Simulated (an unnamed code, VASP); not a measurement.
SrCd2Ag2 in VASP and in the unnamed code

Contents of POSCAR:

```
SrCd2Ag2
1.0
    2.2699130000      3.9316000000      0.0000000000
   -2.2699130000      3.9316000000      0.0000000000
    0.0000000000      0.0000000000      7.5409880000
Sr Cd Ag
1 2 2
Direct
    0.0000000000      0.0000000000      0.0000000000
    0.3333000000      0.3334000000      0.6308000000
    0.6667000000      0.6666000000      0.3692000000
    0.3333000000      0.3334000000      0.2508000000
    0.6667000000      0.6666000000      0.7492000000
```

The input INCAR.step1:

```
SYSTEM = SrCd2Ag2
PREC     = Accurate       ! precision mode
ENCUT    = 520            ! plane-wave cutoff, eV
ISMEAR   = 0              ! smearing method
SIGMA    = 0.0166         ! smearing width, eV
LREAL    = .False.        ! projectors in reciprocal space
LASPH    = .True.         ! aspherical terms in the spheres
NELM     = 100            ! most SCF steps
NBANDS   = 36             ! bands
GGA      = PE             ! functional
ALGO     = Normal         ! electronic algorithm
EDIFF    = 1E-4           ! SCF threshold, eV
LWAVE    = .True.         ! write WAVECAR
LCHARG   = .False.        ! write CHGCAR
```

Contents of INCAR.step2:

```
SYSTEM = SrCd2Ag2
PREC     = Accurate       ! precision mode
ENCUT    = 520            ! plane-wave cutoff, eV
EDIFF    = 1E-6           ! SCF threshold, eV
ISMEAR   = 0              ! smearing method
SIGMA    = 0.0166         ! smearing width, eV
LREAL    = .False.        ! projectors in reciprocal space
LASPH    = .True.         ! aspherical terms in the spheres
NELM     = 100            ! most SCF steps
ALGO     = Normal         ! electronic algorithm
ISIF     = 2              ! what is computed and relaxed
LWAVE    = .False.        ! write WAVECAR
LCHARG   = .False.        ! write CHGCAR
METAGGA  = R2SCAN         ! meta-GGA
LMIXTAU  = .True.       
NBANDS   = 36             ! bands
ISTART   = 1
```

Contents of KPOINTS:

```
regular mesh
0
Gamma
  7 7 4
  0 0 0
```

Input for the unnamed code:

```yaml
crystal:
  lattice:
    - [2.269913, 3.9316, 0.0]
    - [-2.269913, 3.9316, 0.0]
    - [0.0, 0.0, 7.540988]
  atoms:
    - { symbol: Sr, position: [0.0, 0.0, 0.0] }
    - { symbol: Cd, position: [0.3333, 0.3334, 0.6308] }
    - { symbol: Cd, position: [0.6667, 0.6666, 0.3692] }
    - { symbol: Ag, position: [0.3333, 0.3334, 0.2508] }
    - { symbol: Ag, position: [0.6667, 0.6666, 0.7492] }
  symmetry: { tolerance: 0.0003 }
kpoints:
  mp_grid: { grid: [7, 7, 4], shift: [0, 0, 0] }
  band_path:
    path:
      - [0.0, 0.0, 0.0]
      - [0.49999989, 0.50000004, 0.0]
      - [0.33333326, 0.66666681, 0.0]
      - [0.0, 0.0, 0.0]
      - [0.0, 0.0, 0.5]
      - [0.49999989, 0.50000004, 0.5]
      - [0.33333326, 0.66666681, 0.5]
      - [0.0, 0.0, 0.5]
      - [0.49999989, 0.50000004, 0.5]
      - [0.49999989, 0.50000004, 0.0]
      - [0.33333326, 0.66666681, 0.5]
    npoints: 6
magnetization:
  spin_polarized: false
scf:
  occupations: { method: gaussian, width: 0.0166 }
  lower_state_search: "off"
  max_iter: 200
hamiltonian:
  pseudopotentials: { kind: paw }
  xc: r2scan
basis:
  ecutwfc: 500
  fft_grid_basis: typed
output:
  forces: true
  stress: true
  eigenvalues: true
  bader: true
  populations: true
  elf: true
  write_potential: true
  volumetric_format: npy
  dos:
    e_range: [-12, 8]
    de: 0.05
    projected: { site_lists: { Ag: [Ag], Cd: [Cd], Sr: [Sr] } }
checkpoint:
  read: saved_state
```

Alike in both runs: task single point; functional r2SCAN; k mesh 7 × 7 × 4; occupations gaussian, width 0.0166 eV; no spin polarisation.

|  | VASP | unnamed code |
| --- | --- | --- |
| version | VASP 6.6.1 | unnamed code |
| potentials or method | VASP PAW PBE potentials, release 64 (Sr_sv, Cd, Ag) | PAW plane waves |
| plane-wave cutoff (eV) | 520 | 500 |
| valence electrons in the cell | 56 | 88 |

|  | VASP | unnamed code | unnamed code less VASP |
| --- | --- | --- | --- |
| pressure (GPa) | 1.4 | 1.1 | -0.22 |
| traceless stress, the component that is largest in VASP (GPa) | -1.90 | -1.86 | +0.036 |
| rms of the force components (eV/Å) | 0.058 | 0.067 | +0.0087 |

VASP's potentials were made for PBE, not for r2SCAN. Atom by atom the forces differ by 0.009 eV/Å (rms over components). VASP's potentials hold 56 valence electrons a cell and the unnamed code's 88, so a difference there can come from the potentials and not from the codes. The unnamed code's warnings: structure snapped to symmetry.
